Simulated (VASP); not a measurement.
# LiH (F-43m) in VASP: a series of runs

LiH is run at these levels: PBE, PBEsol, r2SCAN; tasks: single point, relaxation of cell and atoms.

All numbers are computed with VASP 6.6.1; they aren't measurements. Logs are shortened: lines on timing, memory, paths and dates and some standing lists are left out, and cuts for length are marked.

## 1. The cell of the first run

It takes space group F-43m (No. 216, cubic). Conventional cell: a = 4.285 Å, b = 4.285 Å, c = 4.285 Å, α = 90.00°, β = 90.00°, γ = 90.00°. Li (site symmetry -43m) has 4 H at 1.86 Å within 2.5 Å. H (site symmetry -43m) has 4 Li at 1.86 Å within 2.5 Å.

The cell was generated, and may not be a known phase.

## 2. Single point, PBE

INCAR reads:

```
SYSTEM = LiH
PREC = Accurate ; ENCUT = 520
EDIFF = 1E-7 ; ISMEAR = 0
SIGMA = 0.02 ; LREAL = .FALSE.
LASPH = .TRUE. ; NELM = 60
ALGO = Normal ; ISIF = 2
LWAVE = .FALSE. ; LCHARG = .FALSE.
GGA = PE ; NBANDS = 9
```

KPOINTS reads:

```
Automatic mesh
0
G
  10 10 10
  0 0 0
```

POSCAR reads:

```
LiH
1.0
    0.0000000000      2.1424227389      2.1424227389
    2.1424227389      0.0000000000      2.1424227389
    2.1424227389      2.1424227389      0.0000000000
Li H
1 1
Direct
    0.7500000000      0.7500000000      0.7500000000
    0.5000000000      0.5000000000      0.5000000000
```

Potentials or basis: VASP PAW PBE potentials, release 64 (Li_sv, H).

The run is started by

```sh
$ cat potpaw_PBE.64/Li_sv/POTCAR potpaw_PBE.64/H/POTCAR > POTCAR
$ mpirun -np 1 vasp_std > vasp.out
```

OUTCAR:

```text
SYSTEM = LiH
   PREC = Accurate
   ENCUT = 520
   EDIFF = 1E-7
   ISMEAR = 0
   LREAL = .FALSE.
   LASPH = .TRUE.
   NELM = 60
   ISIF = 2
   GGA = PE

 ion  position               nearest neighbor table
   1  0.750  0.750  0.750-
   2  0.500  0.500  0.500-

  LATTYP: Found a face centered cubic cell.
 ALAT       =     4.2848454778

  Lattice vectors:

 A1 = (   0.0000000000,   2.1424227389,   2.1424227389)
 A2 = (   2.1424227389,   0.0000000000,   2.1424227389)
 A3 = (   2.1424227389,   2.1424227389,   0.0000000000)

Analysis of symmetry for initial positions (statically):
=====================================================================
 Subroutine PRICEL returns:
 Original cell was already a primitive cell.

 Routine SETGRP: Setting up the symmetry group for a
 face centered cubic supercell.

 Subroutine GETGRP returns: Found 24 space group operations
 (whereof 24 operations were pure point group operations)
 out of a pool of 48 trial point group operations.

The static configuration has the point symmetry T_d .

Analysis of symmetry for dynamics (positions and initial velocities):
=====================================================================
 Subroutine PRICEL returns:
 Original cell was already a primitive cell.

 Routine SETGRP: Setting up the symmetry group for a
 face centered cubic supercell.

 Subroutine GETGRP returns: Found 24 space group operations
 (whereof 24 operations were pure point group operations)
 out of a pool of 48 trial point group operations.

The dynamic configuration has the point symmetry T_d .

 Subroutine INISYM returns: Found 24 space group operations
 (whereof 24 operations are pure point group operations),
 and found     1 'primitive' translations

----------------------------------------------------------------------------------------

                                     Primitive cell

  volume of cell :      19.6673

  direct lattice vectors                    reciprocal lattice vectors
     0.000000000  2.142422739  2.142422739    -0.233380645  0.233380645  0.233380645
     2.142422739  0.000000000  2.142422739     0.233380645 -0.233380645  0.233380645
     2.142422739  2.142422739  0.000000000     0.233380645  0.233380645 -0.233380645

  length of vectors
     3.029843294  3.029843294  3.029843294     0.404227134  0.404227134  0.404227134

  position of ions in fractional coordinates (direct lattice)
     0.750000000  0.750000000  0.750000000
     0.500000000  0.500000000  0.500000000

  ion indices of the primitive-cell ions
   primitive index   ion index
                 1           1
                 2           2

----------------------------------------------------------------------------------------

 KPOINTS: Automatic mesh

Automatic generation of k-mesh.
 Grid dimensions read from file:
 generate k-points for:   10   10   10

 Generating k-lattice:

  Cartesian coordinates                     Fractional coordinates (reciprocal lattice)
    -0.023338064  0.023338064  0.023338064     0.100000000  0.000000000  0.000000000
     0.023338064 -0.023338064  0.023338064     0.000000000  0.100000000  0.000000000
     0.023338064  0.023338064 -0.023338064     0.000000000  0.000000000  0.100000000

  Length of vectors
     0.040422713  0.040422713  0.040422713

  Shift w.r.t. Gamma in fractional coordinates (k-lattice)
     0.000000000  0.000000000  0.000000000

 Subroutine IBZKPT returns following result:
 ===========================================

 Found     47 irreducible k-points:

 Following reciprocal coordinates:
            Coordinates               Weight
  0.000000  0.000000  0.000000      1.000000
  0.100000  0.000000  0.000000      8.000000
  0.200000  0.000000  0.000000      8.000000
  0.300000  0.000000  0.000000      8.000000
  0.400000  0.000000  0.000000      8.000000
  0.500000  0.000000  0.000000      4.000000
[... 16 lines left out ...]
  0.300000  0.300000  0.000000      6.000000
  0.400000  0.300000  0.000000     24.000000
 [... further k-points ...]
   k-points           NKPTS =     47   k-points in BZ     NKDIM =     47   number of bands    NBANDS=      9
   number of dos      NEDOS =    301   number of ions     NIONS =      2
   total plane-waves  NPLWV =  13824
   dimension x,y,z NGX =    24 NGY =   24 NGZ =   24
   dimension x,y,z NGXF=    48 NGYF=   48 NGZF=   48
   ions per type =               1   1
   NGX,Y,Z   is equivalent  to a cutoff of  13.17, 13.17, 13.17 a.u.
   NGXF,Y,Z  is equivalent  to a cutoff of  26.34, 26.34, 26.34 a.u.
 SYSTEM =  LiH
   PREC   = accura    normal or accurate (medium, high low for compatibility)
   ISTART =      0    job   : 0-new  1-cont  2-samecut
   ICHARG =      2    charge: 1-file 2-atom 10-const
   ISPIN  =      1    spin polarized calculation?
   LNONCOLLINEAR =      F non collinear calculations
   LSORBIT =      F    spin-orbit coupling
   LASPH  =      T    aspherical Exc in radial PAW
   ENCUT  =  520.0 eV  38.22 Ry    6.18 a.u.   5.63  5.63  5.63*2*pi/ulx,y,z
   NELM   =     60;   NELMIN=  2; NELMDL= -5     # of ELM steps
   EDIFF  = 0.1E-06   stopping-criterion for ELM
   LREAL  =      F    real-space projection
   EDIFFG = 0.1E-05   stopping-criterion for IOM
   NSW    =      0    number of steps for IOM
   IBRION =     -1    ionic relax: 0-MD 1-quasi-New 2-CG
   NFREE  =      0    steps in history (QN), initial steepest desc. (CG)
   ISIF   =      2    stress and relaxation
   ISYM   =      2    0-nonsym 1-usesym 2-fastsym
   POTIM  = 0.5000    time-step for ionic-motion
   TEBEG  =    0.0;   TEEND  =   0.0 temperature during run
   PSTRESS=    0.0 pullay stress
   NELECT =       4.0000    total number of electrons
   NUPDOWN=      -1.0000    fix difference up-down
   EMIN   =  10.00;   EMAX   =-10.00  energy-range for DOS
   EFERMI =   0.00;   METHOD = LEGACY
   ISMEAR =     0;   SIGMA  =   0.02  broadening in eV -4-tet -1-fermi 0-gaus
   EFERMI_NEDOS =   21; number of points for ismear=-14 and -15
   IALGO  =     38    algorithm
   IMIX   =      4    mixing-type and parameters
     AMIX     =   0.40;   BMIX     =  1.00
     AMIX_MAG =   1.60;   BMIX_MAG =  1.00
  volume/ion in A,a.u.               =       9.83        66.36
  Fermi-wavevector in a.u.,A,eV,Ry     =   0.962749  1.819331 12.611040  0.926885
  Thomas-Fermi vector in A             =   2.092235
   LORBIT       =      0    0 simple, 1 ext, 2 COOP (PROOUT), +10 PAW based schemes
   GGA     = PE    functional components
   LHFCALC =     F    Hartree Fock is set to
   AEXX    =    0.0000 exact exchange contribution
   IVDW    =     0    specifies the selected vdW correction
   LEPSILON=     F    determine dielectric tensor
   LRPA    =     F    only Hartree local field effects (RPA)
 non-spin polarized calculation
 Gauss-broadening in eV      SIGMA  =   0.02
  energy-cutoff  :      520.00
  volume of cell :       19.67
 maximum number of plane-waves:       544
   NGX = 11   NGY = 11   NGZ = 11

 number of electron       3.9999993 magnetization

 Free energy of the ion-electron system (eV)
  ---------------------------------------------------
  ext. energy  EPLUGINS =         0.00000000
  ---------------------------------------------------
  free energy    TOTEN  =        -6.03063707 eV

  energy without entropy =       -6.03063707  energy(sigma->0) =       -6.03063707

 E-fermi :  -1.5287     XC(G=0):  -7.7055

 val. band max:       -1.6746672382   @ k =  -0.3000   0.5000   0.2000
 cond. band min:       2.5705235440   @ k =   0.5000   0.0000   0.0000
 fundamental gap:      4.2451907822
 Fermi energy:        -1.5286781557

 k-point     1 :       0.0000    0.0000    0.0000
  band No.  band energies     occupation
      1     -44.9905      2.00000
      2      -5.3483      2.00000
      3      11.4581      0.00000
      4      15.6624      0.00000
      5      15.6624      0.00000
      6      15.6624      0.00000
      7      18.2325      0.00000
      8      18.2325      0.00000
      9      18.2325      0.00000

 k-point     2 :       0.1000    0.0000    0.0000
  band No.  band energies     occupation
      1     -44.9883      2.00000
      2      -5.1911      2.00000
      3      10.5159      0.00000
      4      14.4040      0.00000
      5      15.1054      0.00000
      6      15.1054      0.00000
      7      19.0469      0.00000
      8      19.0469      0.00000
      9      20.8330      0.00000

 k-point     3 :       0.2000    0.0000    0.0000
  band No.  band energies     occupation
      1     -44.9826      2.00000
      2      -4.7276      2.00000
      3       8.0505      0.00000
      4      14.1016      0.00000
      5      14.3154      0.00000
      6      14.3154      0.00000
      7      19.7381      0.00000
      8      19.7381      0.00000
      9      21.5689      0.00000

 k-point     4 :       0.3000    0.0000    0.0000
  band No.  band energies     occupation
      1     -44.9755      2.00000
      2      -3.9987      2.00000
      3       5.4624      0.00000
      4      13.7762      0.00000
      5      13.7762      0.00000
      6      14.2932      0.00000
      7      18.7328      0.00000
      8      18.7328      0.00000
      9      20.8479      0.00000

 k-point     5 :       0.4000    0.0000    0.0000
  band No.  band energies     occupation
      1     -44.9697      2.00000
      2      -3.1592      2.00000
      3       3.4280      0.00000
      4      13.5123      0.00000
      5      13.5123      0.00000
      6      14.4257      0.00000
      7      17.7402      0.00000
      8      17.7403      0.00000
      9      20.8718      0.00000

 k-point     6 :       0.5000    0.0000    0.0000
  band No.  band energies     occupation
      1     -44.9676      2.00000
      2      -2.7103      2.00000
      3       2.5705      0.00000
      4      13.4425      0.00000
      5      13.4425      0.00000
      6      14.4508      0.00000
      7      17.3697      0.00000
      8      17.3697      0.00000
      9      21.0469      0.00000
[... 169 lines left out ...]
 k-point    21 :      -0.3000    0.2000    0.0000
  band No.  band energies     occupation
      1     -44.9676      2.00000
      2      -2.9515      2.00000
      3       4.0852      0.00000
      4       9.2713      0.00000
      5      12.7834      0.00000
      6      14.6719      0.00000
      7      18.8650      0.00000
      8      20.4510      0.00000
      9      23.7981      0.00000

 k-point    22 :      -0.2000    0.2000    0.0000
  band No.  band energies     occupation
      1     -44.9730      2.00000
      2      -3.7490      2.00000
      3       5.6678      0.00000
      4      10.0354      0.00000
      5      14.0714      0.00000
      6      14.9547      0.00000
      7      18.5318      0.00000
      8      20.2102      0.00000
      9      21.3830      0.00000

 k-point    23 :       0.3000    0.3000    0.0000
  band No.  band energies     occupation
      1     -44.9705      2.00000
      2      -3.5761      2.00000
      3       7.3837      0.00000
      4      10.3518      0.00000
      5      10.3518      0.00000
      6      11.6545      0.00000
      7      16.3770      0.00000
      8      25.8338      0.00000
      9      26.4753      0.00000

 k-point    24 :       0.4000    0.3000    0.0000
  band No.  band energies     occupation
      1     -44.9660      2.00000
      2      -2.9526      2.00000
      3       6.0634      0.00000
      4       9.1360      0.00000
      5       9.9582      0.00000
      6      11.6606      0.00000
      7      16.7722      0.00000
      8      25.5147      0.00000
      9      26.2166      0.00000

 [... further k-points ...]

------------------------ aborting loop because EDIFF is reached ----------------------------------------

  FORCE on cell =-STRESS in cart. coord.  units (eV):
  Direction    XX          YY          ZZ          XY          YZ          ZX
  --------------------------------------------------------------------------------------
  -------------------------------------------------------------------------------------
  Total       -0.0115648     -0.0115648     -0.0115648      0.0000000      0.0000000      0.0000000
  in kB       -0.9421131     -0.9421131     -0.9421131      0.0000000      0.0000000      0.0000000
  external PRESSURE =      -0.9421131 kB  Pullay stress =       0.0000000 kB

 VOLUME and BASIS-vectors are now :
 -----------------------------------------------------------------------------
  energy-cutoff  :      520.00
  volume of cell :       19.67
      direct lattice vectors                 reciprocal lattice vectors
     0.000000000  2.142422739  2.142422739    -0.233380645  0.233380645  0.233380645
     2.142422739  0.000000000  2.142422739     0.233380645 -0.233380645  0.233380645
     2.142422739  2.142422739  0.000000000     0.233380645  0.233380645 -0.233380645

 POSITION                                       TOTAL-FORCE (eV/Angst)
 -----------------------------------------------------------------------------------
      3.21363      3.21363      3.21363         0.000000      0.000000      0.000000
      2.14242      2.14242      2.14242        -0.000000     -0.000000      0.000000
 -----------------------------------------------------------------------------------
    total drift:                               -0.000000     -0.000000     -0.000000

  FREE ENERGIE OF THE ION-ELECTRON SYSTEM (eV)
  ---------------------------------------------------
  free  energy   TOTEN  =        -6.0306370672 eV

  energy  without entropy=       -6.0306370672  energy(sigma->0) =       -6.03063707
```

Wall time 8 s (1 thread of Intel Xeon Platinum 8375C at 2.90GHz (Ice Lake), shared host); peak memory 0.13 GiB.

What came out:

| Property | Result |
| --- | --- |
| Free energy | -6.0306 eV |
| Band gap on the k mesh | 4.25 eV (least direct gap 5.28 eV) |

Caveat: the cutoff is under 1.25 times the usual one of these potentials, so pressure, stress and relaxed cells hold a basis-set (Pulay) error.

## 3. Single point, PBEsol

INCAR reads:

```
SYSTEM = LiH
PREC     = Accurate       ! precision mode
ENCUT    = 520            ! plane-wave cutoff, eV
EDIFF    = 1E-6           ! SCF threshold, eV
ISMEAR   = 0              ! smearing method
SIGMA    = 0.02           ! smearing width, eV
LREAL    = .False.        ! projectors in reciprocal space
LASPH    = .True.         ! aspherical terms in the spheres
NELM     = 60             ! most SCF steps
ALGO     = Normal         ! electronic algorithm
ISIF     = 2              ! what is computed and relaxed
LWAVE    = .False.        ! write WAVECAR
LCHARG   = .True.         ! write CHGCAR
GGA      = PS             ! functional
LELF     = .True.         ! ELF
LVHAR    = .True.       
NBANDS   = 9              ! bands
```

KPOINTS reads:

```
regular mesh
0
Gamma
  10 10 10
  0 0 0
```

POSCAR is that of step 2.

Potentials or basis: VASP PAW PBE potentials, release 64 (Li_sv, H).

The run is started by

```sh
$ cat potpaw_PBE.64/Li_sv/POTCAR potpaw_PBE.64/H/POTCAR > POTCAR
$ mpirun -np 1 vasp_std > vasp.out
```

OUTCAR:

```text
SYSTEM = LiH
   PREC = Accurate
   ENCUT = 520
   EDIFF = 1E-6
   ISMEAR = 0
   LREAL = .False.
   LASPH = .True.
   NELM = 60
   ISIF = 2
   GGA = PS

 ion  position               nearest neighbor table
   1  0.750  0.750  0.750-
   2  0.500  0.500  0.500-

  LATTYP: Found a face centered cubic cell.
 ALAT       =     4.2848454778

  Lattice vectors:

 A1 = (   0.0000000000,   2.1424227389,   2.1424227389)
[... 471 lines left out ...]

 [... further k-points ...]

------------------------ aborting loop because EDIFF is reached ----------------------------------------

  FORCE on cell =-STRESS in cart. coord.  units (eV):
  Direction    XX          YY          ZZ          XY          YZ          ZX
  --------------------------------------------------------------------------------------
  -------------------------------------------------------------------------------------
  Total       -0.0751734     -0.0751734     -0.0751734     -0.0000000     -0.0000000      0.0000000
  in kB       -6.1239198     -6.1239198     -6.1239198     -0.0000000     -0.0000000      0.0000000
  external PRESSURE =      -6.1239198 kB  Pullay stress =       0.0000000 kB

 VOLUME and BASIS-vectors are now :
 -----------------------------------------------------------------------------
  energy-cutoff  :      520.00
  volume of cell :       19.67
      direct lattice vectors                 reciprocal lattice vectors
     0.000000000  2.142422739  2.142422739    -0.233380645  0.233380645  0.233380645
     2.142422739  0.000000000  2.142422739     0.233380645 -0.233380645  0.233380645
     2.142422739  2.142422739  0.000000000     0.233380645  0.233380645 -0.233380645

 POSITION                                       TOTAL-FORCE (eV/Angst)
 -----------------------------------------------------------------------------------
      3.21363      3.21363      3.21363        -0.000000     -0.000000     -0.000000
      2.14242      2.14242      2.14242         0.000000      0.000000      0.000000
 -----------------------------------------------------------------------------------
    total drift:                                0.000000      0.000000      0.000000

  FREE ENERGIE OF THE ION-ELECTRON SYSTEM (eV)
  ---------------------------------------------------
  free  energy   TOTEN  =        -5.9845078809 eV

  energy  without entropy=       -5.9845078809  energy(sigma->0) =       -5.98450788
```

stdout:

```text
POSCAR found type information on POSCAR LiH
 POSCAR found :  2 types and       2 ions
 scaLAPACK will be used
 -----------------------------------------------------------------------------
|                                                                             |
|                                                                             |
|     You enforced a specific xc type in the INCAR file but a different       |
|     I HOPE YOU KNOW WHAT YOU ARE DOING!                                     |
|                                                                             |
 -----------------------------------------------------------------------------

 LDA part: xc-table for (Slater+PW92), standard interpolation
 POSCAR, INCAR and KPOINTS ok, starting setup
 FFT: planning ... GRIDC
 FFT: planning ... GRID_SOFT
 FFT: planning ... GRID
 WAVECAR not read
 entering main loop
```

It took 9.3 s on 1 thread of Intel Xeon Platinum 8375C at 2.90GHz (Ice Lake), shared host; peak memory 0.13 GiB.

What came out:

| Quantity | Value |
| --- | --- |
| Free energy | -5.9845 eV |
| Band gap on the k mesh | 4.03 eV (least direct gap 5.08 eV) |

Levels at points of the mesh, in eV from the valence-band top:
```csv
k point,band 1,band 2,band 3,band 4,band 5
"(0.00, 0.00, 0.00)",-42.73,-3.77,13.05,17.16,17.16
"(0.50, 0.00, 0.00)",-42.71,-1.08,4.03,14.97,14.97
"(0.50, 0.50, 0.00)",-42.70,-0.34,7.01,9.78,10.60
```

Caveat: the cutoff is under 1.25 times the usual one of these potentials, so pressure, stress and relaxed cells hold a basis-set (Pulay) error; the PAW data sets were made with another functional, which shifts forces and pressure a little.

[end of part 1 of 2]
